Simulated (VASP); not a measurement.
# PtSe2 in VASP: single point with LDA

Aim: the single point of PtSe2 with LDA.

All numbers are computed with VASP 6.6.1; they aren't measurements. Logs are shortened: lines on timing, memory, paths and dates and some standing lists are left out, and cuts for length are marked.

**1. The cell of the first run**

The cell holds a slab with vacuum, 3 atoms: a = 3.645 Å, b = 3.645 Å, c = 23.580 Å, α = 90.00°, β = 90.00°, γ = 120.00°.

**2. Single point, LDA**

Contents of INCAR:

```
ALGO     = Normal         # electronic algorithm
DIPOL    = 0.5 0.5 0.621
EDIFF    = 1E-6           # SCF threshold, eV
ENCUT    = 400            # plane-wave cutoff, eV
GGA_COMPAT= False        
IDIPOL   = 3            
ISIF     = 2              # what is computed and relaxed
ISMEAR   = 0              # smearing method
LASPH    = True           # aspherical terms in the spheres
LCHARG   = False          # write CHGCAR
LDIPOL   = True         
LREAL    = False          # projectors in reciprocal space
LWAVE    = False          # write WAVECAR
NBANDS   = 18             # bands
NELM     = 120            # most SCF steps
NELMDL   = -8           
PREC     = Accurate       # precision mode
SIGMA    = 0.04           # smearing width, eV
```

Contents of KPOINTS:

```
k-points
0
Gamma
  12 12 1
```

Contents of POSCAR:

```
PtSe2
1.0
    3.6447697552      0.0000000000      0.0000000000
   -1.8223848776      3.1564631989      0.0000000000
    0.0000000000      0.0000000000     23.5800000000
Se Pt
2 1
Direct
    0.0000000000      0.0000000000      0.5654957924
    0.3333333333      0.6666666667      0.6764572226
    0.6666666667      0.3333333333      0.6209060864
```

Potentials or basis: VASP PAW LDA potentials, release 64 (Se, Pt).

Started as:

```sh
$ cat potpaw_LDA.64/Se/POTCAR potpaw_LDA.64/Pt/POTCAR > POTCAR
$ mpirun -np 1 vasp_std > vasp.out
```

OUTCAR:

```text
EDIFF = 1E-6
   ENCUT = 400
   ISIF = 2
   ISMEAR = 0
   LASPH = True
   LREAL = False
   NELM = 120
   NELMDL = -8
   PREC = Accurate

 ion  position               nearest neighbor table
   1  0.000  0.000  0.565-   3 2.48   3 2.48   3 2.48
   2  0.333  0.667  0.676-   3 2.48   3 2.48   3 2.48
   3  0.667  0.333  0.621-   1 2.48   1 2.48   1 2.48   2 2.48   2 2.48   2 2.48

  LATTYP: Found a hexagonal cell.
 ALAT       =     3.6447697552
 C/A-ratio  =     6.4695444661

  Lattice vectors:

 A1 = (   3.6447697552,   0.0000000000,   0.0000000000)
 A2 = (  -1.8223848776,   3.1564631989,   0.0000000000)
 A3 = (   0.0000000000,   0.0000000000,  23.5800000000)

Analysis of symmetry for initial positions (statically):
=====================================================================
 Subroutine PRICEL returns:
 Original cell was already a primitive cell.

 Routine SETGRP: Setting up the symmetry group for a
 hexagonal supercell.

 Subroutine GETGRP returns: Found  6 space group operations
 (whereof  6 operations were pure point group operations)
 out of a pool of 24 trial point group operations.

The static configuration has the point symmetry C_3v.

Analysis of symmetry for dynamics (positions and initial velocities):
=====================================================================
 Subroutine PRICEL returns:
 Original cell was already a primitive cell.

 Routine SETGRP: Setting up the symmetry group for a
 hexagonal supercell.

 Subroutine GETGRP returns: Found  6 space group operations
 (whereof  6 operations were pure point group operations)
 out of a pool of 24 trial point group operations.

The dynamic configuration has the point symmetry C_3v.

 Subroutine INISYM returns: Found  6 space group operations
 (whereof  6 operations are pure point group operations),
 and found     1 'primitive' translations

----------------------------------------------------------------------------------------

                                     Primitive cell

  volume of cell :     271.2780

  direct lattice vectors                    reciprocal lattice vectors
     3.644769755  0.000000000  0.000000000     0.274365753  0.158405142  0.000000000
    -1.822384878  3.156463199  0.000000000     0.000000000  0.316810283  0.000000000
     0.000000000  0.000000000 23.580000000     0.000000000  0.000000000  0.042408821

  length of vectors
     3.644769755  3.644769755 23.580000000     0.316810283  0.316810283  0.042408821

  position of ions in fractional coordinates (direct lattice)
     0.000000000  0.000000000  0.565495792
     0.333333333  0.666666667  0.676457223
     0.666666667  0.333333333  0.620906086

  ion indices of the primitive-cell ions
   primitive index   ion index
                 1           1
                 2           2
                 3           3

----------------------------------------------------------------------------------------

 KPOINTS: k-points

Automatic generation of k-mesh.
 Grid dimensions read from file:
 generate k-points for:   12   12    1

 Generating k-lattice:

  Cartesian coordinates                     Fractional coordinates (reciprocal lattice)
     0.022863813  0.013200428  0.000000000     0.083333333 -0.000000000  0.000000000
     0.000000000  0.026400857  0.000000000     0.000000000  0.083333333  0.000000000
     0.000000000  0.000000000  0.042408821     0.000000000  0.000000000  1.000000000

  Length of vectors
     0.026400857  0.026400857  0.042408821

  Shift w.r.t. Gamma in fractional coordinates (k-lattice)
     0.000000000  0.000000000  0.000000000

 Subroutine IBZKPT returns following result:
 ===========================================

 Found     19 irreducible k-points:

 Following reciprocal coordinates:
            Coordinates               Weight
  0.000000  0.000000  0.000000      1.000000
  0.083333  0.000000  0.000000      6.000000
  0.166667  0.000000  0.000000      6.000000
  0.250000  0.000000  0.000000      6.000000
  0.333333  0.000000  0.000000      6.000000
  0.416667  0.000000  0.000000      6.000000
[... 11 lines left out ...]
  0.333333  0.250000  0.000000     12.000000
  0.333333  0.333333  0.000000      2.000000
   k-points           NKPTS =     19   k-points in BZ     NKDIM =     19   number of bands    NBANDS=     18
   number of dos      NEDOS =    301   number of ions     NIONS =      3
   total plane-waves  NPLWV =  92160
   dimension x,y,z NGX =    24 NGY =   24 NGZ =  160
   dimension x,y,z NGXF=    48 NGYF=   48 NGZF=  320
   ions per type =               2   1
   NGX,Y,Z   is equivalent  to a cutoff of  10.95, 10.95, 11.28 a.u.
   NGXF,Y,Z  is equivalent  to a cutoff of  21.89, 21.89, 22.56 a.u.
 SYSTEM =  unknown system
   PREC   = accura    normal or accurate (medium, high low for compatibility)
   ISTART =      0    job   : 0-new  1-cont  2-samecut
   ICHARG =      2    charge: 1-file 2-atom 10-const
   ISPIN  =      1    spin polarized calculation?
   LNONCOLLINEAR =      F non collinear calculations
   LSORBIT =      F    spin-orbit coupling
   LASPH  =      T    aspherical Exc in radial PAW
   ENCUT  =  400.0 eV  29.40 Ry    5.42 a.u.   5.94  5.94 38.45*2*pi/ulx,y,z
   NELM   =    120;   NELMIN=  2; NELMDL= -8     # of ELM steps
   EDIFF  = 0.1E-05   stopping-criterion for ELM
   LREAL  =      F    real-space projection
   EDIFFG = 0.1E-04   stopping-criterion for IOM
   NSW    =      0    number of steps for IOM
   IBRION =     -1    ionic relax: 0-MD 1-quasi-New 2-CG
   NFREE  =      0    steps in history (QN), initial steepest desc. (CG)
   ISIF   =      2    stress and relaxation
   ISYM   =      2    0-nonsym 1-usesym 2-fastsym
   POTIM  = 0.5000    time-step for ionic-motion
   TEBEG  =    0.0;   TEEND  =   0.0 temperature during run
   PSTRESS=    0.0 pullay stress
   NELECT =      22.0000    total number of electrons
   NUPDOWN=      -1.0000    fix difference up-down
   EMIN   =  10.00;   EMAX   =-10.00  energy-range for DOS
   EFERMI =   0.00;   METHOD = LEGACY
   ISMEAR =     0;   SIGMA  =   0.04  broadening in eV -4-tet -1-fermi 0-gaus
   EFERMI_NEDOS =   21; number of points for ismear=-14 and -15
   IALGO  =     38    algorithm
   IMIX   =      4    mixing-type and parameters
     AMIX     =   0.40;   BMIX     =  1.00
     AMIX_MAG =   1.60;   BMIX_MAG =  1.00
  volume/ion in A,a.u.               =      90.43       610.22
  Fermi-wavevector in a.u.,A,eV,Ry     =   0.708616  1.339090  6.831980  0.502136
  Thomas-Fermi vector in A             =   1.794979
   LORBIT       =      0    0 simple, 1 ext, 2 COOP (PROOUT), +10 PAW based schemes
   GGA     = CA    functional components
   LHFCALC =     F    Hartree Fock is set to
   AEXX    =    0.0000 exact exchange contribution
   IVDW    =     0    specifies the selected vdW correction
   LEPSILON=     F    determine dielectric tensor
   LRPA    =     F    only Hartree local field effects (RPA)
 non-spin polarized calculation
 Gauss-broadening in eV      SIGMA  =   0.04
  energy-cutoff  :      400.00
  volume of cell :      271.28
 maximum number of plane-waves:      4980
 NGX is ok and might be reduce to    24
   NGX = 11   NGY = 11   NGZ = 77

 dipolmoment           0.000000      0.000000      0.000040 electrons x Angstroem

 number of electron      22.0000000 magnetization

 dipolmoment           0.000000      0.000000     -0.000026 electrons x Angstroem

 Free energy of the ion-electron system (eV)
  ---------------------------------------------------
  ext. energy  EPLUGINS =         0.00000000
  ---------------------------------------------------
  free energy    TOTEN  =       -16.80476828 eV

  energy without entropy =      -16.80476828  energy(sigma->0) =      -16.80476828

 E-fermi :  -3.0673     XC(G=0):  -2.9837

 val. band max:       -3.2926764021   @ k =   0.0833   0.0000   0.0000
 cond. band min:      -1.9529343356   @ k =   0.2500   0.0000   0.0000
 fundamental gap:      1.3397420665
 Fermi energy:        -3.0672664520

 k-point     1 :       0.0000    0.0000    0.0000
  band No.  band energies     occupation
      1     -17.7330      2.00000
      2     -15.7799      2.00000
      3      -8.7807      2.00000
      4      -8.7639      2.00000
      5      -8.7639      2.00000
      6      -6.4216      2.00000
[... 10 lines left out ...]
     17       2.5831      0.00000
     18       3.2947      0.00000

 k-point     2 :       0.0833    0.0000    0.0000
  band No.  band energies     occupation
      1     -17.6507      2.00000
      2     -15.7850      2.00000
      3      -8.7838      2.00000
      4      -8.7160      2.00000
      5      -8.6980      2.00000
      6      -6.5334      2.00000
[... 10 lines left out ...]
     17       2.7361      0.00000
     18       3.4472      0.00000

 k-point     3 :       0.1667    0.0000    0.0000
  band No.  band energies     occupation
      1     -17.4138      2.00000
      2     -15.8001      2.00000
      3      -8.8102      2.00000
      4      -8.5900      2.00000
      5      -8.4640      2.00000
      6      -6.9354      2.00000
[... 10 lines left out ...]
     17       3.0787      0.00000
     18       3.6403      0.00000

 k-point     4 :       0.2500    0.0000    0.0000
  band No.  band energies     occupation
      1     -17.0553      2.00000
      2     -15.8238      2.00000
      3      -8.8112      2.00000
      4      -8.4418      2.00000
      5      -8.1792      2.00000
      6      -7.5527      2.00000
[... 270 lines left out ...]
      4      -8.5360      2.00000
      5      -8.0058      2.00000
      6      -7.2872      2.00000
[... 10 lines left out ...]
     17       5.4679      0.00000
     18       5.5552      0.00000

 k-point    18 :       0.3333    0.2500    0.0000
  band No.  band energies     occupation
      1     -15.9676      2.00000
      2     -15.8893      2.00000
      3      -9.1868      2.00000
      4      -8.5660      2.00000
      5      -8.1374      2.00000
      6      -7.1043      2.00000
[... 10 lines left out ...]
     17       5.4972      0.00000
     18       5.8746      0.00000

 k-point    19 :       0.3333    0.3333    0.0000
  band No.  band energies     occupation
      1     -15.8974      2.00000
      2     -15.8895      2.00000
      3      -8.8992      2.00000
      4      -8.5931      2.00000
      5      -8.5886      2.00000
      6      -6.9968      2.00000
[... 10 lines left out ...]
     17       5.4398      0.00000
     18       5.8180      0.00000

------------------------ aborting loop because EDIFF is reached ----------------------------------------

 vacuum level on the upper side and lower side of the slab       (xc-potential included)        -0.008        -0.007

  FORCE on cell =-STRESS in cart. coord.  units (eV):
  Direction    XX          YY          ZZ          XY          YZ          ZX
  --------------------------------------------------------------------------------------
  -------------------------------------------------------------------------------------
  Total        0.6865484      0.6865484      0.0973992     -0.0000000      0.0000000      0.0000000
  in kB        4.0547783      4.0547783      0.5752429     -0.0000000      0.0000000      0.0000000
  external PRESSURE =       2.8949331 kB  Pullay stress =       0.0000000 kB

 VOLUME and BASIS-vectors are now :
 -----------------------------------------------------------------------------
  energy-cutoff  :      400.00
  volume of cell :      271.28
      direct lattice vectors                 reciprocal lattice vectors
     3.644769755  0.000000000  0.000000000     0.274365753  0.158405142  0.000000000
    -1.822384878  3.156463199  0.000000000     0.000000000  0.316810283  0.000000000
     0.000000000  0.000000000 23.580000000     0.000000000  0.000000000  0.042408821

 POSITION                                       TOTAL-FORCE (eV/Angst)
 -----------------------------------------------------------------------------------
      0.00000      0.00000     13.33439         0.000000     -0.000000     -0.061258
     -0.00000      2.10431     15.95086        -0.000000      0.000000      0.031517
      1.82238      1.05215     14.64097         0.000000     -0.000000      0.029741
 -----------------------------------------------------------------------------------
    total drift:                                0.000000      0.000000      0.000163

  FREE ENERGIE OF THE ION-ELECTRON SYSTEM (eV)
  ---------------------------------------------------
  free  energy   TOTEN  =       -16.8047682780 eV

  energy  without entropy=      -16.8047682780  energy(sigma->0) =      -16.80476828

 vacuum level on the upper side and lower side of the slab         2.546         2.546
```

Wall time 2.1 min (1 thread of Intel Xeon (Emerald Rapids), shared host); peak memory 0.26 GiB.

What came out:

| Item | Value |
| --- | --- |
| Free energy | -16.8048 eV |
| Largest force | 0.061 eV/Å |
| Band gap on the k mesh | 1.34 eV (least direct gap 1.69 eV) |

Forces in eV/Å, atoms in the order of the input:
```
Se   0.000  0.000 -0.061
Se   0.000  0.000  0.032
Pt   0.000  0.000  0.030
```

Caveat: spin-orbit coupling is left out, which moves the levels of the heavy elements.
